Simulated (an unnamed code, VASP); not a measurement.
## HfNi2: VASP beside the unnamed code

```
Hf Ni
1.0
     0.00000    3.45300    3.45300
     3.45300    0.00000    3.45300
     3.45300    3.45300    0.00000
Hf Ni
2 4
Direct
  0.00000 0.00000 0.00000
  0.25000 0.25000 0.25000
  0.62500 0.62500 0.62500
  0.12500 0.62500 0.62500
  0.62500 0.62500 0.12500
  0.62500 0.12500 0.62500
```

Alike in both runs: task single point; functional r2SCAN; k mesh 9 × 9 × 9; occupations fermi-dirac, width 0.05 eV; no spin polarisation.

```csv
,VASP,unnamed code
version,VASP 6.6.1,unnamed code
potentials or method,"VASP PAW PBE potentials, release 64 (Hf_pv, Ni)",PAW plane waves
plane-wave cutoff (eV),660,500
valence electrons in the cell,60,124
```

VASP gave:

```
pressure (GPa) : -4.0
```

Q: Which values does the unnamed code return?

A: Pressure (GPa): -3.2.

VASP's potentials were made for PBE, not for r2SCAN. VASP's potentials hold 60 valence electrons a cell and the unnamed code's 124, so a difference there can come from the potentials and not from the codes.

Spin-orbit coupling is off throughout.

How long it took:

- unnamed code: 26 s of wall time on 2 threads of an Intel Xeon Platinum 8259CL (Skylake/Cascade Lake), started by `dft run input.yaml --threads 2 --pin off --max-ram 5632MiB --backend cpu --events-out ev --progress --plain --runs-dir out`.

Each run was timed once on a shared host, so it is rough. A time includes anything else that the run computed. The unnamed code was a development build. These times show the scale of the cost.
